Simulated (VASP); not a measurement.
**WS3: single point with PBE**

Crystal: WS3.

```
CELL_PARAMETERS angstrom
6.32466 0.00000 0.00000
0.00000 6.32466 0.00000
0.00000 0.00000 7.24685
ATOMIC_POSITIONS crystal
W 0.50000 0.50000 0.66042
W 0.50000 0.50000 0.33958
S 0.16104 0.50000 0.23119
S 0.83896 0.50000 0.23119
S 0.50000 0.83896 0.76881
S 0.50000 0.16104 0.76881
S 0.50000 0.50000 0.00000
S 0.00000 0.00000 0.00000
```

The cell was generated, and may not be a known phase.

* Program: VASP 6.6.1
* Task: single point
* Functional: PBE
* Potentials or basis: VASP PAW PBE potentials, release 64 (W_sv, S)
* Cutoff: 500 eV
* k mesh: 3 × 3 × 2
* Occupations: gaussian, width 0.15 eV
* Spin: no spin polarisation
* Dipole correction: no
* Further INCAR settings: ALGO = Normal; EDIFF = 1e-06; NBANDS = 42

| Property | Result |
| --- | --- |
| Pressure | 0.3 GPa |
| Largest force | 0.202 eV/Å |
| Band gap on the k mesh | zero (bands 32 and 33 overlap by 0.05 eV) |

Forces on the atoms (eV/Å):
```
W    0.000  0.000  0.202
W    0.000  0.000 -0.202
S   -0.121  0.000  0.010
S    0.121  0.000  0.010
S    0.000  0.121 -0.010
S    0.000 -0.121 -0.010
S    0.000  0.000  0.000
S    0.000  0.000  0.000
```

Stress tensor (GPa, compression positive):
```
0.23 0.00 0.00
0.00 0.23 0.00
0.00 0.00 0.33
```

Levels at points of the mesh, in eV from the Fermi level:
```csv
k point,band 29,band 30,band 31,band 32,band 33,band 34,band 35,band 36
"(0.00, 0.00, 0.00)",-0.34,-0.30,-0.17,-0.17,0.11,0.22,0.22,0.71
"(0.00, 0.00, 0.50)",-0.17,-0.17,0.02,0.02,0.26,0.26,0.96,1.92
```

Wall time 65 s on 1 thread of Intel Xeon 8481C, with other jobs on the host, peak memory 0.36 GiB.

Caveat: the k points lie up to 0.43 Å⁻¹ apart; spin-orbit coupling is left out, which moves the levels of the heavy elements.
